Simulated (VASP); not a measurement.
Runs of VASP 6.6.1 on Ag. The structure is that of space group Im-3m (No. 229), or close to it. The cells are those of the table. This isn't the form of Ag at room conditions, which is fcc.

```csv
cell,gap on the mesh (eV),pressure (GPa)
"a = 2.901 Å, angles 109.5°, 1 atom",none,-6.1
"a = 2.689 Å, angles 109.5°, 1 atom",none,(b)
"a = 2.713 Å, angles 110.2, 110.2, 108.1°, 1 atom",none,18.4
"a = 2.760 Å, angles 109.5°, 1 atom",none,(a)
"a = 2.972 Å, angles 109.5°, 1 atom",none,-9.8
```

Alike in all rows: task single point; level r2SCAN; potentials or basis VASP PAW PBE potentials, release 64 (Ag); no spin polarisation; k mesh 26 × 26 × 26; cutoff (eV) 520; smearing gaussian 0.15 eV.

**Question.** Fill in the values left out.

**Answer.** (a) 9.4; (b) 23.8.

Caveats: the PAW data sets were made with another functional, which shifts forces and pressure a little; the cell stands under pressure (at least some runs); the cell stands under tension (at least some runs).

A k mesh can miss the band edges, and the runs leave out spin-orbit coupling on Ag.

A gap of «none» marks levels without a gap at the run's occupations.

Run times: 5 timed runs behind this (r2SCAN single point) took 3.8 to 8.3 min of wall time each (median 6.5 min), on one MPI rank of AMD EPYC 7R13 (Zen 3). Launch command: `mpirun -np 1 vasp_std > vasp.out`. The hosts were shared with other jobs.
